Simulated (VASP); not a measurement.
# GaAs in VASP: single point with PBE

Aim: the single point of GaAs with PBE.

Program: VASP 6.6.1. These are calculated values, not measurements. Logs are shortened: lines on timing, memory, paths and dates and some standing lists are left out, and cuts for length are marked.

## (1) The cell of the first run

The cell holds a slab with vacuum, 2 atoms: a = 4.062 Å, b = 5.745 Å, c = 16.000 Å, α = 90.00°, β = 90.00°, γ = 90.00°.

## (2) Single point, PBE

The input, INCAR:

```
SYSTEM = GaAs
  ALGO = Normal
  DIPOL = 0.5 0.5 0.500
  EDIFF = 1E-6
  EFIELD = -0.1
  ENCUT = 400
  GGA = PE
  GGA_COMPAT = .FALSE.
  IDIPOL = 3
  ISIF = 2
  ISMEAR = -1
  LASPH = .TRUE.
  LCHARG = .TRUE.
  LDIPOL = .TRUE.
  LELF = .TRUE.
  LREAL = .FALSE.
  LVACPOTAV = .TRUE.
  LVHAR = .TRUE.
  LWAVE = .FALSE.
  NBANDS = 16
  NELM = 120
  NELMDL = -8
  PREC = Accurate
  SIGMA = 0.02
```

The input, KPOINTS:

```
k-points
0
G
  8 5 1
  0 0 0
```

The input, POSCAR:

```
GaAs
1.0
    4.0620561041      0.0000000000      0.0000000000
    0.0000000000      5.7446148335      0.0000000000
    0.0000000000      0.0000000000     16.0000000000
Ga As
1 1
Direct
    0.2500000000      0.1250000000      0.5000000000
    0.7500000000      0.8750000000      0.5000000000
```

Potentials or basis: VASP PAW PBE potentials, release 64 (Ga_d, As).

Command:

```
> cat potpaw_PBE.64/Ga_d/POTCAR potpaw_PBE.64/As/POTCAR > POTCAR
> mpirun -np 1 vasp_std > vasp.out
```

OUTCAR:

```text
SYSTEM = GaAs
   EDIFF = 1E-6
   ENCUT = 400
   GGA = PE
   ISIF = 2
   ISMEAR = -1
   LASPH = .TRUE.
   LREAL = .FALSE.
   NELM = 120
   NELMDL = -8
   PREC = Accurate

 ion  position               nearest neighbor table
   1  0.250  0.125  0.500-   2 2.49   2 2.49
   2  0.750  0.875  0.500-   1 2.49   1 2.49

  LATTYP: Found a simple orthorhombic cell.
 ALAT       =     4.0620561041
 B/A-ratio  =     1.4142135624
 C/A-ratio  =     3.9388919281

  Lattice vectors:

 A1 = (   4.0620561041,   0.0000000000,   0.0000000000)
 A2 = (   0.0000000000,   5.7446148335,   0.0000000000)
 A3 = (   0.0000000000,   0.0000000000,  16.0000000000)

Analysis of symmetry for initial positions (statically):
=====================================================================
 Subroutine PRICEL returns:
 Original cell was already a primitive cell.

 Routine SETGRP: Setting up the symmetry group for a
 simple orthorhombic supercell.

 Subroutine GETGRP returns: Found  4 space group operations
 (whereof  2 operations were pure point group operations)
 out of a pool of  8 trial point group operations.

The static configuration has the point symmetry C_1h.
 The point group associated with its full space group is C_2v.

Analysis of symmetry for dynamics (positions and initial velocities):
=====================================================================
 An external electric field (EFIELD) may reduce the allowed symmetry operations
 Subroutine PRICEL returns:
 Original cell was already a primitive cell.

 Routine SETGRP: Setting up the symmetry group for a
 simple orthorhombic supercell.

 Subroutine GETGRP returns: Found  2 space group operations
 (whereof  1 operations were pure point group operations)
 out of a pool of  8 trial point group operations.

The dynamic configuration has the point symmetry C_1 .
 The point group associated with its full space group is C_1h.

 Subroutine INISYM returns: Found  2 space group operations
 (whereof  1 operations are pure point group operations),
 and found     1 'primitive' translations

----------------------------------------------------------------------------------------

                                     Primitive cell

  volume of cell :     373.3592

  direct lattice vectors                    reciprocal lattice vectors
     4.062056104  0.000000000  0.000000000     0.246180746  0.000000000  0.000000000
     0.000000000  5.744614834  0.000000000     0.000000000  0.174076075  0.000000000
     0.000000000  0.000000000 16.000000000     0.000000000  0.000000000  0.062500000

[... 76 lines left out ...]
   NSW    =      0    number of steps for IOM
   IBRION =     -1    ionic relax: 0-MD 1-quasi-New 2-CG
   NFREE  =      0    steps in history (QN), initial steepest desc. (CG)
   ISIF   =      2    stress and relaxation
   ISYM   =      2    0-nonsym 1-usesym 2-fastsym
   POTIM  = 0.5000    time-step for ionic-motion
   TEBEG  =    0.0;   TEEND  =   0.0 temperature during run
   PSTRESS=    0.0 pullay stress
   NELECT =      18.0000    total number of electrons
   NUPDOWN=      -1.0000    fix difference up-down
   EMIN   =  10.00;   EMAX   =-10.00  energy-range for DOS
   EFERMI =   0.00;   METHOD = LEGACY
   ISMEAR =    -1;   SIGMA  =   0.02  broadening in eV -4-tet -1-fermi 0-gaus
   EFERMI_NEDOS =   21; number of points for ismear=-14 and -15
   IALGO  =     38    algorithm
   IMIX   =      4    mixing-type and parameters
     AMIX     =   0.40;   BMIX     =  1.00
     AMIX_MAG =   1.60;   BMIX_MAG =  1.00
  volume/ion in A,a.u.               =     186.68      1259.78
  Fermi-wavevector in a.u.,A,eV,Ry     =   0.595831  1.125958  4.830273  0.355015
  Thomas-Fermi vector in A             =   1.645946
   LORBIT       =      0    0 simple, 1 ext, 2 COOP (PROOUT), +10 PAW based schemes
   GGA     = PE    functional components
   LHFCALC =     F    Hartree Fock is set to
   AEXX    =    0.0000 exact exchange contribution
   IVDW    =     0    specifies the selected vdW correction
   LEPSILON=     F    determine dielectric tensor
   LRPA    =     F    only Hartree local field effects (RPA)
 non-spin polarized calculation
  energy-cutoff  :      400.00
  volume of cell :      373.36
 maximum number of plane-waves:      6807
 NGX is ok and might be reduce to    28
   NGX = 13   NGY = 19   NGZ = 53

 number of electron      18.0000015 magnetization

 dipolmoment           0.000000      0.000000     -0.036536 electrons x Angstroem

 Free energy of the ion-electron system (eV)
  ---------------------------------------------------
  ext. energy  EPLUGINS =         0.00000000
  ---------------------------------------------------
  free energy    TOTEN  =        -5.85965632 eV

  energy without entropy =       -5.85619750  energy(sigma->0) =       -5.85792691

 E-fermi :  -3.8583     XC(G=0):  -2.1691

 val. band max:       -3.9249308322   @ k =   0.3750   0.4000   0.0000
 cond. band min:      -3.8381489886   @ k =   0.5000   0.0000   0.0000
 fundamental gap:      0.0867818436
 Fermi energy:        -3.8582600885

 k-point     1 :       0.0000    0.0000    0.0000
  band No.  band energies     occupation
      1     -18.6613      2.00000
      2     -18.6458      2.00000
      3     -18.5977      2.00000
      4     -18.5633      2.00000
      5     -18.5345      2.00000
      6     -14.1630      2.00000
[... 262 lines left out ...]
      3     -18.6420      2.00000
      4     -18.5420      2.00000
      5     -18.5173      2.00000
      6     -13.3044      2.00000
[... 8 lines left out ...]
     15       2.8326      0.00000
     16       3.2434      0.00000

------------------------ aborting loop because EDIFF is reached ----------------------------------------

  FORCE on cell =-STRESS in cart. coord.  units (eV):
  Direction    XX          YY          ZZ          XY          YZ          ZX
  --------------------------------------------------------------------------------------
  -------------------------------------------------------------------------------------
  Total       -2.0732729     -2.5590039     -0.0633458      0.0000000     -0.0000071      0.0000000
  in kB       -8.8969313    -10.9813241     -0.2718325      0.0000000     -0.0000305      0.0000000
  external PRESSURE =      -6.7166960 kB  Pullay stress =       0.0000000 kB

 VOLUME and BASIS-vectors are now :
 -----------------------------------------------------------------------------
  energy-cutoff  :      400.00
  volume of cell :      373.36
      direct lattice vectors                 reciprocal lattice vectors
     4.062056104  0.000000000  0.000000000     0.246180746  0.000000000  0.000000000
     0.000000000  5.744614834  0.000000000     0.000000000  0.174076075  0.000000000
     0.000000000  0.000000000 16.000000000     0.000000000  0.000000000  0.062500000

 POSITION                                       TOTAL-FORCE (eV/Angst)
 -----------------------------------------------------------------------------------
      1.01551      0.71808      8.00000         0.000000     -1.464555      0.011693
      3.04654      5.02654      8.00000         0.000000      1.464555     -0.011693
 -----------------------------------------------------------------------------------
    total drift:                                0.000000     -0.000172      0.000031

  FREE ENERGIE OF THE ION-ELECTRON SYSTEM (eV)
  ---------------------------------------------------
  free  energy   TOTEN  =        -5.8596563162 eV

  energy  without entropy=       -5.8561975030  energy(sigma->0) =       -5.85792691

 vacuum level on the upper side and lower side of the slab         1.593         0.645
```

stdout:

```text
POSCAR found type information on POSCAR GaAs
 POSCAR found :  2 types and       2 ions
 scaLAPACK will be used
 LDA part: xc-table for (Slater+PW92), standard interpolation
 POSCAR, INCAR and KPOINTS ok, starting setup
 FFT: planning ... GRIDC
 FFT: planning ... GRID_SOFT
 FFT: planning ... GRID
 WAVECAR not read
 entering main loop
 -----------------------------------------------------------------------------
|                                                                             |
|           W    W    AA    RRRRR   N    N  II  N    N   GGGG   !!!           |
|           W    W   A  A   R    R  NN   N  II  NN   N  G    G  !!!           |
|           W    W  A    A  R    R  N N  N  II  N N  N  G       !!!           |
|           W WW W  AAAAAA  RRRRR   N  N N  II  N  N N  G  GGG   !            |
|           WW  WW  A    A  R   R   N   NN  II  N   NN  G    G                |
|           W    W  A    A  R    R  N    N  II  N    N   GGGG   !!!           |
|                                                                             |
|     Did not find any points to average over, which means that no vacuum     |
|     field-free region was found. Please increase the size of  your cell     |
|     in the dimension of the dipole correction to obtain accurate            |
|     workfunction values.                                                    |
|                                                                             |
 -----------------------------------------------------------------------------
```

Run time: 68 s. Hardware: 1 thread of Intel Xeon Platinum 8375C at 2.90GHz (Ice Lake), shared host; peak memory 0.35 GiB.

What came out:

```
Free energy   : -5.8597 eV
Largest force : 1.465 eV/Å
```

Forces in eV/Å, atoms in the order of the input:
```
Ga   0.000 -1.465  0.012
As   0.000  1.465 -0.012
```

Levels at points of the mesh, in eV from the Fermi level:
```csv
k point,band 5,band 6,band 7,band 8,band 9,band 10,band 11,band 12,band 13,band 14
"(0.00, 0.00, 0.00)",-14.68,-10.30,-3.81,-1.02,-0.78,0.28,3.08,3.56,4.20,5.01
"(0.50, 0.00, 0.00)",-14.66,-9.46,-5.70,-1.17,0.02,0.13,2.17,4.00,4.65,6.44
```
